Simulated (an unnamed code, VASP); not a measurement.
# Two plane-wave programs on Nb3C2

```
CELL_PARAMETERS angstrom
4.43637 0.00000 -0.01519
0.00000 4.47612 0.00000
-2.20105 0.00000 6.62084
ATOMIC_POSITIONS crystal
Nb 0.83787 0.50000 0.67591
Nb 0.50000 0.50000 0.00000
Nb 0.33148 0.00000 0.66291
Nb 0.16213 0.50000 0.32409
Nb 0.00000 0.00000 0.00000
Nb 0.66852 0.00000 0.33709
C 0.83312 0.00000 0.66613
C 0.50000 0.00000 0.00000
C 0.00000 0.50000 0.00000
C 0.16688 0.00000 0.33387
```

Change from the starting cell: the structure that the rattled cell fell into.

Alike in both runs: functional PBE; k mesh 4 × 4 × 4; occupations gaussian, width 0.1 eV; no spin polarisation.

The unnamed code relaxed the structure, and its values are those at the end. VASP's run is a single point on that final structure, the one shown.

|  | VASP | unnamed code |
| --- | --- | --- |
| version | VASP 6.6.1 | unnamed code |
| potentials or method | VASP PAW PBE potentials, release 64 (Nb_sv, C) | scalar-relativistic, plane waves, PAW |
| plane-wave cutoff (eV) | 520 | 420 |
| valence electrons in the cell | 94 | 94 |

|  | VASP | unnamed code | unnamed code less VASP |
| --- | --- | --- | --- |
| gap on the k mesh at the Fermi level (eV) | none | none | - |
| pressure (GPa) | -0.5 | -0.1 | +0.42 |
| rms of the force components (eV/Å) | 0.008 | 0.007 | -0.0011 |

A gap of «none» marks a metal or a gap that the smearing closes.

The k mesh is coarse, so the values compare programs but aren't converged.

Time and hardware:

- unnamed code: 44 s of wall time on 1 thread of an Intel Xeon Platinum 8488C (Sapphire Rapids), started by `dft run input.yaml --threads 1 --pin off --max-ram 2560MiB --backend cpu --events-out ev --progress --plain --runs-dir out`.

Each time is that of a single run on a host shared with other jobs, which can slow it. The unnamed code's time covers its whole relaxation, of 4 steps. The unnamed code was a development build. These times show the scale of the cost.
